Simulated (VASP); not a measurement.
# MgTlSe (P4/mmm) in VASP: further runs

The runs below take MgTlSe through relaxation of cell and atoms, single point, with PBE.

Everything below comes from runs of VASP 6.6.1. Logs are shortened: lines on timing, memory, paths and dates and some standing lists are left out, and cuts for length are marked.

### 1 The cell of the first run

The structure is tetragonal, space group P4/mmm (No. 123). The conventional cell has a = 3.693 Å, b = 3.693 Å, c = 6.717 Å, α = 90.00°, β = 90.00°, γ = 90.00°. Within 3.4 Å of Mg (site symmetry 4/mmm) lie 4 Se at 2.61 Å. Within 4.4 Å of Tl (site symmetry 4/mmm) lie 2 Se at 3.36 Å and 4 Tl at 3.69 Å and 8 Mg at 4.25 Å. Within 3.4 Å of Se (site symmetry 4/mmm) lie 4 Mg at 2.61 Å and 2 Tl at 3.36 Å.

The cell was generated, and may not be a known phase.

### 2 Relaxation of cell and atoms, PBE

INCAR reads:

```
  PREC = Accurate
  ENCUT = 600
  EDIFF = 1E-7
  ISMEAR = 0
  SIGMA = 0.1
  LREAL = F
  LASPH = T
  NELM = 120
  ALGO = Normal
  ISIF = 3
  LWAVE = F
  LCHARG = F
  GGA = PE
  IBRION = 2
  NSW = 90
  EDIFFG = -0.04
  GGA_COMPAT = F
  NELMIN = 4
```

KPOINTS reads:

```
Automatic mesh
0
Gamma
  6 6 4
```

POSCAR reads:

```
MgTlSe
1.0
    3.6928970931      0.0000000000      0.0000000000
    0.0000000000      3.6928970931      0.0000000000
    0.0000000000      0.0000000000      6.7165754861
Mg Tl Se
1 1 1
Direct
    0.0000000000      0.0000000000      0.0000000000
    0.5000000000      0.5000000000      0.5000000000
    0.5000000000      0.5000000000      0.0000000000
```

Potentials or basis: VASP PAW PBE potentials, release 64 (Mg, Tl_d, Se).

The run is started by

```bash
$ cat potpaw_PBE.64/Mg/POTCAR potpaw_PBE.64/Tl_d/POTCAR potpaw_PBE.64/Se/POTCAR > POTCAR
$ mpirun -np 1 vasp_std > vasp.out
```

OUTCAR:

```text
PREC = Accurate
   ENCUT = 600
   EDIFF = 1E-7
   ISMEAR = 0
   LREAL = F
   LASPH = T
   NELM = 120
   ISIF = 3
   GGA = PE
   IBRION = 2
   NSW = 90
   EDIFFG = -0.04
   NELMIN = 4

 ion  position               nearest neighbor table
   1  0.000  0.000  0.000-   3 2.61   3 2.61   3 2.61   3 2.61
   2  0.500  0.500  0.500-   3 3.36   3 3.36
   3  0.500  0.500  0.000-   1 2.61   1 2.61   1 2.61   1 2.61   2 3.36   2 3.36

  LATTYP: Found a simple tetragonal cell.
 ALAT       =     3.6928970931
 C/A-ratio  =     1.8187821964

  Lattice vectors:

 A1 = (   3.6928970931,   0.0000000000,   0.0000000000)
 A2 = (   0.0000000000,   3.6928970931,   0.0000000000)
 A3 = (   0.0000000000,   0.0000000000,   6.7165754861)

Analysis of symmetry for initial positions (statically):
=====================================================================
 Subroutine PRICEL returns:
 Original cell was already a primitive cell.

 Routine SETGRP: Setting up the symmetry group for a
 simple tetragonal supercell.

 Subroutine GETGRP returns: Found 16 space group operations
 (whereof 16 operations were pure point group operations)
 out of a pool of 16 trial point group operations.

The static configuration has the point symmetry D_4h.

Analysis of symmetry for dynamics (positions and initial velocities):
=====================================================================
 Subroutine PRICEL returns:
 Original cell was already a primitive cell.

 Routine SETGRP: Setting up the symmetry group for a
 simple tetragonal supercell.

 Subroutine GETGRP returns: Found 16 space group operations
 (whereof 16 operations were pure point group operations)
 out of a pool of 16 trial point group operations.

The dynamic configuration has the point symmetry D_4h.

 Subroutine INISYM returns: Found 16 space group operations
 (whereof 16 operations are pure point group operations),
 and found     1 'primitive' translations

----------------------------------------------------------------------------------------

                                     Primitive cell

  volume of cell :      91.5972

  direct lattice vectors                    reciprocal lattice vectors
     3.692897093  0.000000000  0.000000000     0.270790107  0.000000000  0.000000000
     0.000000000  3.692897093  0.000000000     0.000000000  0.270790107  0.000000000
     0.000000000  0.000000000  6.716575486     0.000000000  0.000000000  0.148885396

  length of vectors
     3.692897093  3.692897093  6.716575486     0.270790107  0.270790107  0.148885396

  position of ions in fractional coordinates (direct lattice)
     0.000000000  0.000000000  0.000000000
     0.500000000  0.500000000  0.500000000
     0.500000000  0.500000000  0.000000000

  ion indices of the primitive-cell ions
   primitive index   ion index
                 1           1
                 2           2
                 3           3

----------------------------------------------------------------------------------------

 KPOINTS: Automatic mesh

Automatic generation of k-mesh.
 Grid dimensions read from file:
 generate k-points for:    6    6    4

 Generating k-lattice:

  Cartesian coordinates                     Fractional coordinates (reciprocal lattice)
     0.045131685  0.000000000  0.000000000     0.166666667  0.000000000  0.000000000
     0.000000000  0.045131685  0.000000000     0.000000000  0.166666667  0.000000000
     0.000000000  0.000000000  0.037221349     0.000000000  0.000000000  0.250000000

  Length of vectors
     0.045131685  0.045131685  0.037221349

  Shift w.r.t. Gamma in fractional coordinates (k-lattice)
     0.000000000  0.000000000  0.000000000

 Subroutine IBZKPT returns following result:
 ===========================================

 Found     30 irreducible k-points:

 Following reciprocal coordinates:
            Coordinates               Weight
  0.000000  0.000000  0.000000      1.000000
  0.166667  0.000000  0.000000      4.000000
  0.333333  0.000000  0.000000      4.000000
  0.500000  0.000000  0.000000      2.000000
  0.166667  0.166667  0.000000      4.000000
  0.333333  0.166667  0.000000      8.000000
[... 16 lines left out ...]
  0.333333  0.000000  0.500000      4.000000
  0.500000  0.000000  0.500000      2.000000
 [... further k-points ...]
   k-points           NKPTS =     30   k-points in BZ     NKDIM =     30   number of bands    NBANDS=     14
   number of dos      NEDOS =    301   number of ions     NIONS =      3
   total plane-waves  NPLWV =  48600
   dimension x,y,z NGX =    30 NGY =   30 NGZ =   54
   dimension x,y,z NGXF=    60 NGYF=   60 NGZF=  108
   ions per type =               1   1   1
   NGX,Y,Z   is equivalent  to a cutoff of  13.51, 13.51, 13.37 a.u.
   NGXF,Y,Z  is equivalent  to a cutoff of  27.01, 27.01, 26.73 a.u.
 SYSTEM =  unknown system
   PREC   = accura    normal or accurate (medium, high low for compatibility)
   ISTART =      0    job   : 0-new  1-cont  2-samecut
   ICHARG =      2    charge: 1-file 2-atom 10-const
   ISPIN  =      1    spin polarized calculation?
   LNONCOLLINEAR =      F non collinear calculations
   LSORBIT =      F    spin-orbit coupling
   LASPH  =      T    aspherical Exc in radial PAW
   ENCUT  =  600.0 eV  44.10 Ry    6.64 a.u.   7.38  7.38 13.41*2*pi/ulx,y,z
   NELM   =    120;   NELMIN=  4; NELMDL= -5     # of ELM steps
   EDIFF  = 0.1E-06   stopping-criterion for ELM
   LREAL  =      F    real-space projection
   EDIFFG = -.4E-01   stopping-criterion for IOM
   NSW    =     90    number of steps for IOM
   IBRION =      2    ionic relax: 0-MD 1-quasi-New 2-CG
   NFREE  =      1    steps in history (QN), initial steepest desc. (CG)
   ISIF   =      3    stress and relaxation
   ISYM   =      2    0-nonsym 1-usesym 2-fastsym
   POTIM  = 0.5000    time-step for ionic-motion
   TEBEG  =    0.0;   TEEND  =   0.0 temperature during run
   PSTRESS=    0.0 pullay stress
   NELECT =      21.0000    total number of electrons
   NUPDOWN=      -1.0000    fix difference up-down
   EMIN   =  10.00;   EMAX   =-10.00  energy-range for DOS
   EFERMI =   0.00;   METHOD = LEGACY
   ISMEAR =     0;   SIGMA  =   0.10  broadening in eV -4-tet -1-fermi 0-gaus
   EFERMI_NEDOS =   21; number of points for ismear=-14 and -15
   IALGO  =     38    algorithm
   IMIX   =      4    mixing-type and parameters
     AMIX     =   0.40;   BMIX     =  1.00
     AMIX_MAG =   1.60;   BMIX_MAG =  1.00
  volume/ion in A,a.u.               =      30.53       206.04
  Fermi-wavevector in a.u.,A,eV,Ry     =   1.001968  1.893445 13.659430  1.003940
  Thomas-Fermi vector in A             =   2.134425
   LORBIT       =      0    0 simple, 1 ext, 2 COOP (PROOUT), +10 PAW based schemes
   GGA     = PE    functional components
   LHFCALC =     F    Hartree Fock is set to
   AEXX    =    0.0000 exact exchange contribution
   IVDW    =     0    specifies the selected vdW correction
   LEPSILON=     F    determine dielectric tensor
   LRPA    =     F    only Hartree local field effects (RPA)
 conjugate gradient relaxation of ions
 non-spin polarized calculation
 Gauss-broadening in eV      SIGMA  =   0.10
  energy-cutoff  :      600.00
  volume of cell :       91.60
 maximum number of plane-waves:      3114
 NGX is ok and might be reduce to    30

 number of electron      21.0000000 magnetization

 Free energy of the ion-electron system (eV)
  ---------------------------------------------------
  ext. energy  EPLUGINS =         0.00000000
  ---------------------------------------------------
  free energy    TOTEN  =        -8.78197334 eV

  energy without entropy =       -8.77559512  energy(sigma->0) =       -8.77878423

 E-fermi :   3.5347     XC(G=0):  -8.4541

 val. band max:        3.4644387137   @ k =   0.1667   0.0000   0.5000
 cond. band min:       3.5885655225   @ k =   0.3333   0.1667   0.2500
 fundamental gap:      0.1241268088
 Fermi energy:         3.5346629042

 k-point     1 :       0.0000    0.0000    0.0000
  band No.  band energies     occupation
      1     -10.5218      2.00000
      2      -8.1909      2.00000
      3      -8.0499      2.00000
      4      -7.9403      2.00000
      5      -7.9403      2.00000
      6      -7.8737      2.00000
      7      -3.5337      2.00000
      8      -0.9653      2.00000
      9       1.0839      2.00000
     10       1.0839      2.00000
     11       4.3110      0.00000
     12       6.1591      0.00000
     13       7.1401      0.00000
     14       8.8804      0.00000

 k-point     2 :       0.1667    0.0000    0.0000
  band No.  band energies     occupation
      1     -10.3879      2.00000
      2      -8.1511      2.00000
      3      -8.0152      2.00000
      4      -7.9685      2.00000
      5      -7.9379      2.00000
      6      -7.8956      2.00000
      7      -3.2816      2.00000
      8      -0.7578      2.00000
      9      -0.2609      2.00000
     10       1.1906      2.00000
     11       5.1779      0.00000
     12       6.1616      0.00000
     13       6.5223      0.00000
     14       8.4061      0.00000

 k-point     3 :       0.3333    0.0000    0.0000
  band No.  band energies     occupation
      1     -10.0881      2.00000
      2      -8.1093      2.00000
      3      -8.0240      2.00000
      4      -7.9390      2.00000
      5      -7.9331      2.00000
      6      -7.9081      2.00000
      7      -2.6202      2.00000
      8      -1.9131      2.00000
      9      -0.2582      2.00000
     10       1.4260      2.00000
     11       3.6799      0.03992
     12       5.4819      0.00000
     13       6.4725      0.00000
     14       7.6860      0.00000

 k-point     4 :       0.5000    0.0000    0.0000
  band No.  band energies     occupation
      1      -9.9178      2.00000
      2      -8.0973      2.00000
      3      -8.0511      2.00000
      4      -7.9604      2.00000
      5      -7.9307      2.00000
      6      -7.8451      2.00000
      7      -2.6557      2.00000
      8      -2.0305      2.00000
      9       0.0614      2.00000
     10       1.5573      2.00000
     11       2.4717      2.00000
     12       4.8362      0.00000
     13       7.2493      0.00000
     14       7.7843      0.00000

 k-point     5 :       0.1667    0.1667    0.0000
  band No.  band energies     occupation
      1     -10.2592      2.00000
      2      -8.0937      2.00000
      3      -7.9974      2.00000
      4      -7.9676      2.00000
      5      -7.9637      2.00000
      6      -7.9197      2.00000
      7      -3.0312      2.00000
      8      -0.5554      2.00000
      9      -0.2956      2.00000
     10       0.1224      2.00000
     11       5.8039      0.00000
[... 276 lines left out ...]
 k-point    22 :       0.1667    0.0000    0.5000
  band No.  band energies     occupation
      1     -10.3479      2.00000
      2      -8.1539      2.00000
      3      -8.0651      2.00000
      4      -7.9690      2.00000
      5      -7.9385      2.00000
      6      -7.8956      2.00000
      7      -3.7681      2.00000
      8      -0.2629      2.00000
      9       0.9994      2.00000
     10       1.2122      2.00000
     11       3.4644      1.67935
     12       5.5955      0.00000
     13       6.1212      0.00000
     14       8.2797      0.00000

 k-point    23 :       0.3333    0.0000    0.5000
  band No.  band energies     occupation
      1     -10.0436      2.00000
      2      -8.1248      2.00000
      3      -8.0256      2.00000
      4      -7.9575      2.00000
      5      -7.9390      2.00000
      6      -7.9337      2.00000
      7      -3.0722      2.00000
      8      -1.9201      2.00000
      9       1.4000      2.00000
     10       1.4449      2.00000
     11       3.0372      2.00000
     12       4.4129      0.00000
     13       6.9145      0.00000
     14       7.7129      0.00000

 k-point    24 :       0.5000    0.0000    0.5000
  band No.  band energies     occupation
      1      -9.8692      2.00000
      2      -8.1174      2.00000
      3      -8.0545      2.00000
      4      -7.9604      2.00000
      5      -7.9313      2.00000
      6      -7.8984      2.00000
      7      -2.5844      2.00000
      8      -2.5446      2.00000
      9       1.5749      2.00000
     10       1.6630      2.00000
     11       1.8373      2.00000
     12       5.1604      0.00000
     13       6.9884      0.00000
     14       7.4052      0.00000

 [... further k-points ...]

------------------------ aborting loop because EDIFF is reached ----------------------------------------

  FORCE on cell =-STRESS in cart. coord.  units (eV):
  Direction    XX          YY          ZZ          XY          YZ          ZX
  --------------------------------------------------------------------------------------
  -------------------------------------------------------------------------------------
  Total        0.0899236      0.0899236     -0.0661783      0.0000000      0.0000000      0.0000000
  in kB        1.5729025      1.5729025     -1.1575616      0.0000000      0.0000000      0.0000000
  external PRESSURE =       0.6627478 kB  Pullay stress =       0.0000000 kB

 VOLUME and BASIS-vectors are now :
 -----------------------------------------------------------------------------
  energy-cutoff  :      600.00
  volume of cell :       91.60
      direct lattice vectors                 reciprocal lattice vectors
     3.692897093  0.000000000  0.000000000     0.270790107  0.000000000  0.000000000
     0.000000000  3.692897093  0.000000000     0.000000000  0.270790107  0.000000000
     0.000000000  0.000000000  6.716575486     0.000000000  0.000000000  0.148885396

 POSITION                                       TOTAL-FORCE (eV/Angst)
 -----------------------------------------------------------------------------------
      0.00000      0.00000      0.00000         0.000000      0.000000      0.000000
      1.84645      1.84645      3.35829         0.000000      0.000000      0.000000
      1.84645      1.84645      0.00000         0.000000      0.000000      0.000000
 -----------------------------------------------------------------------------------
    total drift:                                0.000000      0.000000      0.000000

  FREE ENERGIE OF THE ION-ELECTRON SYSTEM (eV)
  ---------------------------------------------------
  free  energy   TOTEN  =        -8.7819733363 eV

  energy  without entropy=       -8.7755951204  energy(sigma->0) =       -8.77878423

 reached required accuracy - stopping structural energy minimisation
```

It took 74 s on 1 thread of Intel Xeon 8481C, shared host; peak memory 0.25 GiB.

What came out:

```
Free energy             : -8.7820 eV
Pressure after relaxing : 0.1 GPa
Band gap on the k mesh  : zero (an odd number of electrons rules out a gap without spin polarisation)
```

Stress tensor (GPa, compression positive):
```
 0.16  0.00  0.00
 0.00  0.16  0.00
 0.00  0.00 -0.12
```

Final structure:
```xyz
3
Lattice="3.6929 0.0000 0.0000 0.0000 3.6929 0.0000 0.0000 0.0000 6.7166" Properties=species:S:1:pos:R:3 pbc="T T T"
Mg    0.0000    0.0000    0.0000
Tl    1.8464    1.8464    3.3583
Se    1.8464    1.8464    0.0000
```

Caveat: spin-orbit coupling is left out, which moves the levels of the heavy elements.

### 3 Single point, PBE

INCAR reads:

```
PREC = Accurate
ENCUT = 600
EDIFF = 1E-6
ISMEAR = 0
SIGMA = 0.1
LREAL = F
LASPH = T
NELM = 120
ALGO = Normal
ISIF = 2
LWAVE = F
LCHARG = F
GGA = PE
NBANDS = 18
GGA_COMPAT = F
```

KPOINTS reads:

```
regular mesh
0
Gamma
  6 6 4
```

POSCAR is that of step 2.

Potentials or basis: VASP PAW PBE potentials, release 64 (Mg, Tl_d, Se).

The run is started by

```bash
$ cat potpaw_PBE.64/Mg/POTCAR potpaw_PBE.64/Tl_d/POTCAR potpaw_PBE.64/Se/POTCAR > POTCAR
$ mpirun -np 1 vasp_std > vasp.out
```

It took 38 s on 1 thread of Intel Xeon (Emerald Rapids), shared host; peak memory 0.26 GiB.

Results (log left out):

| Property | Result |
| --- | --- |
| Free energy | -8.7820 eV |
| Pressure | 0.1 GPa |
| Band gap on the k mesh | zero (an odd number of electrons rules out a gap without spin polarisation) |

Stress tensor (GPa, compression positive):
```
 0.15  0.00  0.00
 0.00  0.15  0.00
 0.00  0.00 -0.12
```

Levels at points of the mesh, in eV from the Fermi level:
| k point | band 7 | band 8 | band 9 | band 10 | band 11 | band 12 | band 13 | band 14 | band 15 | band 16 |
| --- | --- | --- | --- | --- | --- | --- | --- | --- | --- | --- |
| (0.00, 0.00, 0.00) | -7.07 | -4.50 | -2.45 | -2.45 | 0.78 | 2.62 | 3.61 | 5.35 | 5.35 | 6.18 |
| (0.50, 0.00, 0.00) | -6.19 | -5.57 | -3.47 | -1.98 | -1.06 | 1.30 | 3.72 | 4.25 | 5.37 | 5.46 |
| (0.50, 0.50, 0.00) | -5.12 | -5.12 | -4.16 | -2.67 | -0.27 | 0.58 | 0.58 | 3.76 | 3.85 | 3.85 |
| (0.00, 0.00, 0.50) | -7.56 | -2.70 | -2.43 | -2.43 | -0.68 | 1.95 | 3.61 | 4.59 | 4.89 | 4.89 |
| (0.50, 0.00, 0.50) | -6.12 | -6.08 | -1.96 | -1.87 | -1.70 | 1.63 | 3.45 | 3.87 | 3.98 | 5.47 |
| (0.50, 0.50, 0.50) | -5.07 | -5.07 | -4.75 | -1.13 | -0.20 | 0.11 | 0.11 | 2.85 | 3.31 | 5.62 |

Caveat: spin-orbit coupling is left out, which moves the levels of the heavy elements.

The gap in the log of VASP goes by the Fermi energy; the results here count the filled bands.